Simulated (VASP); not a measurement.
**Cs3La: single point with PBE**

The system is Cs3La.

```
Cs La
1.0
     6.62638    0.00000    0.00000
     0.00000    6.62638    0.00000
     0.00000    0.00000    6.62638
Cs La
3 1
Direct
  0.00000 0.50000 0.50000
  0.50000 0.00000 0.50000
  0.50000 0.50000 0.00000
  0.00000 0.00000 0.00000
```

The cell was generated, and may not be a known phase.

```
Program                : VASP 6.6.1
Task                   : single point
Functional             : PBE
Potentials or basis    : VASP PAW PBE potentials, release 64 (Cs_sv, La)
Cutoff                 : 500 eV
k mesh                 : 4 × 4 × 4
Occupations            : gaussian, width 0.1 eV
Spin                   : no spin polarisation
Dipole correction      : no
Further INCAR settings : ALGO = Normal; EDIFF = 1e-06; NBANDS = 27
```

* Pressure: 0.2 GPa
* Band gap on the k mesh: zero (bands 19 and 20 overlap by 0.52 eV)

Levels at points of the mesh, in eV from the Fermi level:
| k point | band 15 | band 16 | band 17 | band 18 | band 19 | band 20 | band 21 | band 22 | band 23 | band 24 |
| --- | --- | --- | --- | --- | --- | --- | --- | --- | --- | --- |
| (0.00, 0.00, 0.00) | -9.96 | -9.96 | -2.22 | -0.49 | -0.49 | -0.17 | 0.06 | 0.06 | 0.06 | 0.26 |
| (0.50, 0.00, 0.00) | -9.99 | -9.99 | -1.27 | -0.79 | -0.06 | 0.22 | 0.24 | 0.25 | 0.25 | 0.26 |
| (0.50, 0.50, 0.00) | -10.04 | -9.92 | -0.65 | -0.20 | 0.00 | 0.00 | 0.24 | 0.24 | 0.24 | 0.28 |
| (0.50, 0.50, 0.50) | -9.92 | -9.92 | -0.88 | -0.43 | -0.43 | -0.43 | 0.25 | 0.26 | 0.26 | 0.26 |

It took 2.6 min on 1 thread of Intel Xeon 8481C, on a shared host, peak memory 0.37 GiB.

Caveat: spin-orbit coupling is left out, which moves the levels of the heavy elements.
